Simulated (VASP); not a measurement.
Set up this calculation in VASP 6.6.1, as the native input.

- Task: relaxation of cell and atoms
- Functional: PBE
- Potentials or basis: VASP PAW PBE potentials, release 64 (Si, Ge_d)
- Cutoff: 600 eV
- k mesh: 6 × 6 × 1
- Occupations: gaussian, width 0.1 eV
- Spin: no spin polarisation
- Dipole correction: no
- Further INCAR settings: ALGO = Normal; EDIFF = 1e-06; IBRION = 2; EDIFFG = -0.04; NSW = 90; ISIF = 3

The structure of Si2Ge3 lies in POSCAR:

```
Si2Ge3
1.0
    2.9547929800      0.0000000000      0.0000000000
   -1.4773964900      2.5589257900      0.0000000000
    0.0000000000      0.0000000000     23.3419023900
Si Ge
4 6
Direct
    0.3333333300      0.6666666700      0.5000000000
    0.6666666700      0.3333333300      0.0000000000
    0.6666666700      0.3333333300      0.4000000000
    0.6666666700      0.3333333300      0.6000000000
    0.3333333300      0.6666666700      0.9000000000
    0.3333333300      0.6666666700      0.1000000000
    0.3333333300      0.6666666700      0.3000000000
    0.3333333300      0.6666666700      0.7000000000
    0.6666666700      0.3333333300      0.2000000000
    0.6666666700      0.3333333300      0.8000000000
```

One way to write it, as run:

INCAR

```
ALGO     = Normal         # electronic algorithm
EDIFF    = 1E-6           # SCF threshold, eV
EDIFFG   = -0.04          # ionic threshold
ENCUT    = 600            # plane-wave cutoff, eV
GGA      = PE             # functional
IBRION   = 2              # ionic algorithm
ISIF     = 3              # what is computed and relaxed
ISMEAR   = 0              # smearing method
LASPH    = T              # aspherical terms in the spheres
LCHARG   = F              # write CHGCAR
LREAL    = F              # projectors in reciprocal space
LWAVE    = F              # write WAVECAR
NELM     = 100            # most SCF steps
NSW      = 90             # ionic steps
PREC     = Accurate       # precision mode
SIGMA    = 0.1            # smearing width, eV
```

KPOINTS

```
k-points
0
Gamma
  6 6 1
```

Potentials or basis: VASP PAW PBE potentials, release 64 (Si, Ge_d).

The run is started by

```sh
$ cat potpaw_PBE.64/Si/POTCAR potpaw_PBE.64/Ge_d/POTCAR > POTCAR
$ mpirun -np 1 vasp_std > vasp.out
```

Results of the run:

- Relaxed volume: 17.80 Å³/atom
- Relaxed cell: a = 3.114 Å, b = 3.114 Å, c = 21.193 Å, α = 90.00°, β = 90.00°, γ = 120.00°
- Space group after relaxing (to 0.1 Å): P-6m2 (No. 187)
- Energy gained by relaxing: 74.3 meV/atom
- Ionic steps: 26
- Pressure after relaxing: -0.1 GPa
- Largest force after relaxing: 0.037 eV/Å
- Band gap on the k mesh: zero (bands 50 and 51 overlap by 6.83 eV)

Caveat: the k points lie up to 0.39 Å⁻¹ apart in the final cell, too coarse for converged energies and pressures of a metal.

Run time: 22 min on 1 thread of Intel(R) Xeon(R) 6975P-C (Granite Rapids), with other jobs on the host, peak memory 0.36 GiB.
